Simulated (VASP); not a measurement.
Write the native input for VASP 6.6.1 that does the following.

| Property | Result |
| --- | --- |
| Task | single point |
| Functional | PBE |
| Dispersion | D3(BJ) |
| Potentials or basis | VASP PAW PBE potentials, release 64 (Si) |
| Cutoff | 520 eV |
| k mesh | 15 × 15 × 1 |
| Occupations | gaussian, width 0.1 eV |
| Spin | no spin polarisation |
| Dipole correction | yes |
| Further INCAR settings | ALGO = Normal; EDIFF = 1e-07; NBANDS = 11 |

The structure of Si lies in POSCAR:

```
Si
1.0
    3.8540000000      0.0000000000      0.0000000000
   -1.9270000000      3.3376619062      0.0000000000
    0.0000000000      0.0000000000     28.0000000000
Si
2
Direct
    0.3333333333      0.6666666667      0.5000000000
    0.6666666667      0.3333333333      0.5000000000
```

One way to write it, as run:

INCAR

```
PREC = Accurate
ENCUT = 520
EDIFF = 1E-7
ISMEAR = 0
SIGMA = 0.1
LREAL = F
LASPH = T
NELM = 100
ALGO = Normal
ISIF = 2
LWAVE = F
LCHARG = T
LDIPOL = T
IDIPOL = 3
DIPOL = 0.5 0.5 0.500
GGA = PE
IVDW = 12
LELF = T
LVHAR = T
LVACPOTAV = T
NBANDS = 11
```

KPOINTS

```
Automatic mesh
0
Gamma
  15 15 1
```

Potentials or basis: VASP PAW PBE potentials, release 64 (Si).

Launch:

```bash
$ cat potpaw_PBE.64/Si/POTCAR > POTCAR
$ mpirun -np 1 vasp_std > vasp.out
```

It gave:

```yaml
Band_gap_on_the_k_mesh: zero (filled and empty bands touch)
Dispersion_energy_per_atom: -0.190 eV
Work_function_of_the_upper_face: 4.58 eV
Work_function_of_the_lower_face: 4.58 eV
```

It took 2.5 min on 1 thread of AMD EPYC 7R13 Processor (Zen 3), with other jobs on the host, peak memory 0.44 GiB.
